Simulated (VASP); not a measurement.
# BaTiO3 (Cm) in VASP: single point with r2SCAN

Aim: the single point of BaTiO3 with r2SCAN.

Everything below comes from runs of VASP 6.6.1. Logs are shortened: lines on timing, memory, paths and dates and some standing lists are left out, and cuts for length are marked.

### Step 1. The cell of the first run

The structure is monoclinic, space group Cm (No. 8). Conventional cell: a = 5.701 Å, b = 5.680 Å, c = 12.210 Å, α = 90.00°, β = 98.66°, γ = 90.00°. Ba (site symmetry m) has 1 Ti at 2.31 Å and 10 O at 2.50 to 2.93 Å within 3.1 Å. Within 3.7 Å of Ba (site symmetry m) lie 12 O at 2.78 to 2.93 Å and 8 Ti at 3.40 to 3.59 Å. Within 3.7 Å of Ba (site symmetry m) lie 12 O at 2.78 to 2.93 Å and 8 Ti at 3.40 to 3.59 Å. Ti (site symmetry m) has 5 O at 1.87 to 2.16 Å and 1 Ba at 2.31 Å within 2.5 Å. Ti (site symmetry m) has 6 O at 1.87 to 2.16 Å within 2.5 Å. Ti (site symmetry m) has 6 O at 1.87 to 2.16 Å within 2.5 Å. Within 2.6 Å of O (site symmetry 1) lie 2 Ti at 1.87 to 2.16 Å and 1 Ba at 2.50 Å and 1 O at 2.53 Å. O (site symmetry 1) has 2 Ti at 1.87 to 2.16 Å within 2.5 Å.

### Step 2. Single point, r2SCAN (the part above a cut slid along it)

The input, POSCAR:

```
BaTiO3
1.0
    2.8400536680     -1.6397057497     -2.3314328258
    0.0000000000      3.2794114995     -2.3314328258
    9.4667508916      5.4656311756      5.4401653558
Ba Ti O
3 3 9
Direct
    0.6909694029      0.6909694029      0.9188283674
    0.9131694029      0.9131694029      0.2521617007
    0.8020694029      0.8020694029      0.5854950341
    0.4537609445      0.4537609445      0.0899826165
    0.3426609445      0.3426609445      0.4233159498
    0.2315609445      0.2315609445      0.7566492831
    0.4831986464     -0.0072074435      0.0811512176
    0.3720986464     -0.1183074435      0.4144845509
    0.2609986464     -0.2294074435      0.7478178843
   -0.0072074435      0.4831986464      0.0811512176
   -0.1183074435      0.3720986464      0.4144845509
   -0.2294074435      0.2609986464      0.7478178843
    0.4287145298      0.4287145298      0.2446199142
    0.3176145298      0.3176145298      0.5779532476
    0.2065145298      0.2065145298      0.9112865809
```

The input, INCAR.step1:

```
  PREC = Accurate
  ENCUT = 520
  ISMEAR = 0
  SIGMA = 0.05
  LREAL = Auto
  LASPH = True
  NELM = 80
  NBANDS = 73
  GGA = PE
  ALGO = Normal
  EDIFF = 1E-4
  LWAVE = True
  LCHARG = False
```

The input, INCAR.step2:

```
  PREC = Accurate
  ENCUT = 520
  EDIFF = 1E-6
  ISMEAR = 0
  SIGMA = 0.05
  LREAL = Auto
  LASPH = True
  NELM = 80
  ALGO = Normal
  ISIF = 2
  LWAVE = False
  LCHARG = False
  METAGGA = R2SCAN
  LMIXTAU = True
  NBANDS = 73
  ISTART = 1
```

The input, KPOINTS:

```
regular mesh
0
Gamma
  6 6 2
```

Potentials or basis: VASP PAW PBE potentials, release 64 (Ba_sv, Ti_sv, O).

Command:

```bash
cat potpaw_PBE.64/Ba_sv/POTCAR potpaw_PBE.64/Ti_sv/POTCAR potpaw_PBE.64/O/POTCAR > POTCAR
cp INCAR.step1 INCAR
mpirun -np 1 vasp_std > vasp.out
cp INCAR.step2 INCAR
mpirun -np 1 vasp_std > vasp.out
```

OUTCAR:

```text
PREC = Accurate
   ENCUT = 520
   EDIFF = 1E-6
   ISMEAR = 0
   LREAL = Auto
   LASPH = True
   NELM = 80
   ISIF = 2
   METAGGA = R2SCAN
   ISTART = 1

 ion  position               nearest neighbor table
   1  0.691  0.691  0.919-   4 2.31  10 2.50   7 2.50  15 2.78   9 2.84  12 2.84  15 2.84  15 2.84
                             9 2.93  12 2.93  15 2.93  10 3.32   7 3.32   6 3.40   6 3.45   6 3.45
   2  0.913  0.913  0.252-  13 2.78   8 2.78  11 2.78   7 2.84  10 2.84  13 2.84  13 2.84   8 2.84
                            11 2.84   7 2.93  10 2.93  13 2.93   4 3.40   4 3.45   4 3.45   5 3.45
   3  0.802  0.802  0.585-  14 2.78   9 2.78  12 2.78  14 2.84  14 2.84   9 2.84  12 2.84   8 2.84
                            11 2.84  14 2.93   8 2.93  11 2.93   5 3.40   6 3.45   5 3.45   5 3.45
   4  0.454  0.454  0.090-  13 1.87  10 1.87   7 1.87  10 2.16   7 2.16   1 2.31   2 3.40   2 3.45
                             2 3.45   2 3.51
   5  0.343  0.343  0.423-  11 1.87   8 1.87  14 1.87  11 2.16   8 2.16  13 2.16   3 3.40   3 3.45
                             3 3.45   2 3.45   3 3.51   2 3.51   2 3.51   2 3.59
   6  0.232  0.232  0.757-  12 1.87   9 1.87  15 1.87  14 2.16  12 2.16   9 2.16   1 3.40   3 3.45
                             1 3.45   1 3.45   3 3.51   3 3.51   1 3.51   3 3.59
   7  0.483  0.993  0.081-   4 1.87   4 2.16   1 2.50   2 2.84   2 2.93   1 3.32
   8  0.372  0.882  0.414-   5 1.87   5 2.16   2 2.78   2 2.84   3 2.84   3 2.93
   9  0.261  0.771  0.748-   6 1.87   6 2.16   3 2.78   1 2.84   3 2.84   1 2.93
  10  0.993  0.483  0.081-   4 1.87   4 2.16   1 2.50   2 2.84   2 2.93   1 3.32
  11  0.882  0.372  0.414-   5 1.87   5 2.16   2 2.78   2 2.84   3 2.84   3 2.93
  12  0.771  0.261  0.748-   6 1.87   6 2.16   3 2.78   1 2.84   3 2.84   1 2.93
  13  0.429  0.429  0.245-   4 1.87   5 2.16   2 2.78   2 2.84   2 2.84   2 2.93
  14  0.318  0.318  0.578-   5 1.87   6 2.16   3 2.78   3 2.84   3 2.84   3 2.93
  15  0.207  0.207  0.911-   6 1.87   1 2.78   1 2.84   1 2.84   1 2.93

  LATTYP: Found a base centered monoclinic cell.
 ALAT       =     5.7006013602
 B/A-ratio  =     0.9964049364
 C/A-ratio  =     2.1419065571
 COS(beta)  =    -0.1505827577

  Lattice vectors:

 A1 = (  -2.8400536680,   1.6397057497,   2.3314328258)
 A2 = (   0.0000000000,  -3.2794114995,   2.3314328258)
 A3 = (   9.4667508916,   5.4656311756,   5.4401653558)

Analysis of symmetry for initial positions (statically):
=====================================================================
 Subroutine PRICEL returns:
 Original cell was already a primitive cell.

 Routine SETGRP: Setting up the symmetry group for a
 base centered monoclinic supercell.

 Subroutine GETGRP returns: Found  2 space group operations
 (whereof  2 operations were pure point group operations)
 out of a pool of  4 trial point group operations.

The static configuration has the point symmetry C_1h.

Analysis of symmetry for dynamics (positions and initial velocities):
=====================================================================
 Subroutine PRICEL returns:
 Original cell was already a primitive cell.

 Routine SETGRP: Setting up the symmetry group for a
 base centered monoclinic supercell.

 Subroutine GETGRP returns: Found  2 space group operations
 (whereof  2 operations were pure point group operations)
 out of a pool of  4 trial point group operations.

The dynamic configuration has the point symmetry C_1h.

 Subroutine INISYM returns: Found  2 space group operations
 (whereof  2 operations are pure point group operations),
 and found     1 'primitive' translations

----------------------------------------------------------------------------------------

                                     Primitive cell

  volume of cell :     195.4285

  direct lattice vectors                    reciprocal lattice vectors
     2.840053668 -1.639705750 -2.331432826     0.156493522 -0.112936930 -0.158857962
     0.000000000  3.279411500 -2.331432826    -0.019559490  0.191995830 -0.158857962
     9.466750892  5.465631176  5.440165356     0.058684337  0.033881418  0.047657865

  length of vectors
     4.023694671  4.023694671 12.210155433     0.249961646  0.249961646  0.082843672

  position of ions in fractional coordinates (direct lattice)
     0.690969403  0.690969403  0.918828367
     0.913169403  0.913169403  0.252161701
     0.802069403  0.802069403  0.585495034
     0.453760944  0.453760944  0.089982617
     0.342660944  0.342660944  0.423315950
     0.231560945  0.231560945  0.756649283
     0.483198646  0.992792556  0.081151218
     0.372098646  0.881692556  0.414484551
     0.260998646  0.770592556  0.747817884
     0.992792556  0.483198646  0.081151218
     0.881692556  0.372098646  0.414484551
     0.770592556  0.260998646  0.747817884
     0.428714530  0.428714530  0.244619914
     0.317614530  0.317614530  0.577953248
     0.206514530  0.206514530  0.911286581

  ion indices of the primitive-cell ions
   primitive index   ion index
                 1           1
                 2           2
                 3           3
                 4           4
                 5           5
                 6           6
                 7           7
                 8           8
                 9           9
                10          10
                11          11
                12          12
                13          13
                14          14
                15          15

----------------------------------------------------------------------------------------

 KPOINTS: regular mesh

Automatic generation of k-mesh.
 Grid dimensions read from file:
 generate k-points for:    6    6    2

 Generating k-lattice:

  Cartesian coordinates                     Fractional coordinates (reciprocal lattice)
     0.026082254 -0.018822822 -0.026476327     0.166666667  0.000000000  0.000000000
    -0.003259915  0.031999305 -0.026476327     0.000000000  0.166666667 -0.000000000
     0.029342169  0.016940709  0.023828933    -0.000000000  0.000000000  0.500000000

  Length of vectors
     0.041660274  0.041660274  0.041421836

  Shift w.r.t. Gamma in fractional coordinates (k-lattice)
     0.000000000  0.000000000  0.000000000

 Subroutine IBZKPT returns following result:
 ===========================================

 Found     26 irreducible k-points:

 Following reciprocal coordinates:
            Coordinates               Weight
  0.000000  0.000000  0.000000      1.000000
  0.166667  0.000000 -0.000000      4.000000
  0.333333 -0.000000 -0.000000      4.000000
  0.500000  0.000000  0.000000      2.000000
  0.166667  0.166667  0.000000      2.000000
  0.333333  0.166667 -0.000000      4.000000
[... 16 lines left out ...]
  0.333333  0.333333  0.500000      2.000000
  0.500000  0.333333  0.500000      4.000000
 [... further k-points ...]
   k-points           NKPTS =     26   k-points in BZ     NKDIM =     26   number of bands    NBANDS=     73
   number of dos      NEDOS =    301   number of ions     NIONS =     15
   total plane-waves  NPLWV =  86400
   dimension x,y,z NGX =    30 NGY =   30 NGZ =   96
   dimension x,y,z NGXF=    60 NGYF=   60 NGZF=  192
   ions per type =               3   3   9
   NGX,Y,Z   is equivalent  to a cutoff of  12.40, 12.40, 13.07 a.u.
   NGXF,Y,Z  is equivalent  to a cutoff of  24.79, 24.79, 26.14 a.u.
 SYSTEM =  unknown system
   PREC   = accura    normal or accurate (medium, high low for compatibility)
   ISTART =      1    job   : 0-new  1-cont  2-samecut
   ICHARG =      0    charge: 1-file 2-atom 10-const
   ISPIN  =      1    spin polarized calculation?
   LNONCOLLINEAR =      F non collinear calculations
   LSORBIT =      F    spin-orbit coupling
   LASPH  =      T    aspherical Exc in radial PAW
   ENCUT  =  520.0 eV  38.22 Ry    6.18 a.u.   7.48  7.48 22.70*2*pi/ulx,y,z
   NELM   =     80;   NELMIN=  2; NELMDL=  0     # of ELM steps
   EDIFF  = 0.1E-05   stopping-criterion for ELM
   LREAL  =      T    real-space projection
   EDIFFG = 0.1E-04   stopping-criterion for IOM
   NSW    =      0    number of steps for IOM
   IBRION =     -1    ionic relax: 0-MD 1-quasi-New 2-CG
   NFREE  =      0    steps in history (QN), initial steepest desc. (CG)
   ISIF   =      2    stress and relaxation
   ISYM   =      2    0-nonsym 1-usesym 2-fastsym
   POTIM  = 0.5000    time-step for ionic-motion
   TEBEG  =    0.0;   TEEND  =   0.0 temperature during run
   PSTRESS=    0.0 pullay stress
   NELECT =     120.0000    total number of electrons
   NUPDOWN=      -1.0000    fix difference up-down
   EMIN   =  10.00;   EMAX   =-10.00  energy-range for DOS
   EFERMI =   0.00;   METHOD = LEGACY
   ISMEAR =     0;   SIGMA  =   0.05  broadening in eV -4-tet -1-fermi 0-gaus
   EFERMI_NEDOS =   21; number of points for ismear=-14 and -15
   IALGO  =     38    algorithm
   IMIX   =      4    mixing-type and parameters
     AMIX     =   0.40;   BMIX     =  1.00
     AMIX_MAG =   1.60;   BMIX_MAG =  1.00
  volume/ion in A,a.u.               =      13.03        87.92
  Fermi-wavevector in a.u.,A,eV,Ry     =   1.391466  2.629490 26.343298  1.936178
  Thomas-Fermi vector in A             =   2.515302
   LORBIT       =      0    0 simple, 1 ext, 2 COOP (PROOUT), +10 PAW based schemes
   METAGGA = R2SCAN    functional components
   LHFCALC =     F    Hartree Fock is set to
   AEXX    =    0.0000 exact exchange contribution
   IVDW    =     0    specifies the selected vdW correction
   LEPSILON=     F    determine dielectric tensor
   LRPA    =     F    only Hartree local field effects (RPA)
 non-spin polarized calculation
 Gauss-broadening in eV      SIGMA  =   0.05
  energy-cutoff  :      520.00
  volume of cell :      195.43
 maximum number of plane-waves:      5295
 NGX is ok and might be reduce to    30

 number of electron     120.0000002 magnetization

 Free energy of the ion-electron system (eV)
  ---------------------------------------------------
  ext. energy  EPLUGINS =         0.00000000
  ---------------------------------------------------
  free energy    TOTEN  =      -217.49967860 eV

  energy without entropy =     -217.49967860  energy(sigma->0) =     -217.49967860

 E-fermi :   3.9536     XC(G=0): -11.7867

 val. band max:        3.7374004590   @ k =   0.5000   0.5000   0.5000
 cond. band min:       5.5657580600   @ k =   0.0000   0.0000   0.5000
 fundamental gap:      1.8283576010
 Fermi energy:         3.9536101094

 k-point     1 :       0.0000    0.0000    0.0000
  band No.  band energies     occupation
      1     -55.7056      2.00000
      2     -55.2175      2.00000
      3     -54.6793      2.00000
      4     -31.4510      2.00000
      5     -30.7973      2.00000
      6     -30.7813      2.00000
[... 64 lines left out ...]
     71       7.7030      0.00000
     72       8.0854      0.00000

 k-point     2 :       0.1667    0.0000   -0.0000
  band No.  band energies     occupation
      1     -55.7053      2.00000
      2     -55.2172      2.00000
      3     -54.6790      2.00000
      4     -31.4514      2.00000
      5     -30.8061      2.00000
      6     -30.7847      2.00000
[... 1642 lines left out ...]
 k-point    24 :       0.5000    0.3333    0.5000
  band No.  band energies     occupation
      1     -55.7037      2.00000
      2     -55.2156      2.00000
      3     -54.6774      2.00000
      4     -31.4547      2.00000
      5     -30.8445      2.00000
      6     -30.8174      2.00000
[... 64 lines left out ...]
     71       9.6386      0.00000
     72      10.3813      0.00000

 [... further k-points ...]

 [bands above 72 left out]

------------------------ aborting loop because EDIFF is reached ----------------------------------------

  FORCE on cell =-STRESS in cart. coord.  units (eV):
  Direction    XX          YY          ZZ          XY          YZ          ZX
  --------------------------------------------------------------------------------------
  -------------------------------------------------------------------------------------
  Total        5.7584555      2.3880056     14.0743006      2.9188952      5.8490762     10.1309677
  in kB       47.2094256     19.5775363    115.3850458     23.9299181     47.9523599     83.0565014
  external PRESSURE =      60.7240026 kB  Pullay stress =       0.0000000 kB

 VOLUME and BASIS-vectors are now :
 -----------------------------------------------------------------------------
  energy-cutoff  :      520.00
  volume of cell :      195.43
      direct lattice vectors                 reciprocal lattice vectors
     2.840053668 -1.639705750 -2.331432826     0.156493522 -0.112936930 -0.158857962
     0.000000000  3.279411500 -2.331432826    -0.019559490  0.191995830 -0.158857962
     9.466750892  5.465631176  5.440165356     0.058684337  0.033881418  0.047657865

 POSITION                                       TOTAL-FORCE (eV/Angst)
 -----------------------------------------------------------------------------------
     10.66071      6.15496      1.77668        -4.408651     -2.545336     -7.896647
      4.98060      2.87555     -2.88618        -0.137358     -0.079303     -0.213803
      7.82066      4.51526     -0.55475         0.114542      0.066131      0.063504
      2.14055      1.23585     -1.62631         3.858550      2.227735      9.039884
      4.98060      2.87555      0.70513         0.499302      0.288272      0.171872
      7.82066      4.51526      3.03656         1.039513      0.600163      0.248653
      2.14055      2.90701     -2.99970         1.200466      0.567891      0.094923
      4.98060      4.54672     -0.66827        -0.110801     -0.172775     -0.004293
      7.82066      6.18643      1.66317        -0.083696     -0.241522      0.264469
      3.58782      0.40026     -2.99970         1.092040      0.755688      0.094923
      6.42788      2.03997     -0.66827        -0.205028     -0.009569     -0.004293
      9.26793      3.67967      1.66317        -0.251013      0.048278      0.264469
      3.53333      2.03997     -0.66827        -0.551190     -0.318230     -0.396002
      6.37338      3.67967      1.66317        -0.390536     -0.225476     -0.307253
      9.21344      5.31938      3.99460        -1.666140     -0.961947     -1.420405
 -----------------------------------------------------------------------------------
    total drift:                                0.029566      0.017070     -0.002367

  FREE ENERGIE OF THE ION-ELECTRON SYSTEM (eV)
  ---------------------------------------------------
  free  energy   TOTEN  =      -217.4996786022 eV

  energy  without entropy=     -217.4996786022  energy(sigma->0) =     -217.49967860
```

Run time: 64 min. Hardware: 1 thread of Intel Xeon 8259CL, shared host; peak memory 0.45 GiB.

Results:

* Free energy: -217.4997 eV
* Pressure: 6.1 GPa
* Largest force: 10.078 eV/Å
* Band gap on the k mesh: 1.83 eV (least direct gap 2.30 eV)

Forces in eV/Å, atoms in the order of the input:
```
Ba  -4.409 -2.545 -7.897
Ba  -0.137 -0.079 -0.214
Ba   0.115  0.066  0.064
Ti   3.859  2.228  9.040
Ti   0.499  0.288  0.172
Ti   1.040  0.600  0.249
O    1.200  0.568  0.095
O   -0.111 -0.173 -0.004
O   -0.084 -0.242  0.264
O    1.092  0.756  0.095
O   -0.205 -0.010 -0.004
O   -0.251  0.048  0.264
O   -0.551 -0.318 -0.396
O   -0.391 -0.225 -0.307
O   -1.666 -0.962 -1.420
```

Stress tensor (GPa, compression positive):
```
 4.72  2.39  8.31
 2.39  1.96  4.80
 8.31  4.80 11.54
```

Caveat: the cell differs from its parent crystal (the part above a cut slid along it); the stress differs along the axes, from 2 to 12 GPa; the PAW data sets were made with another functional, which shifts forces and pressure a little; spin-orbit coupling is left out, which moves the levels of the heavy elements. A k mesh can miss the band edges.
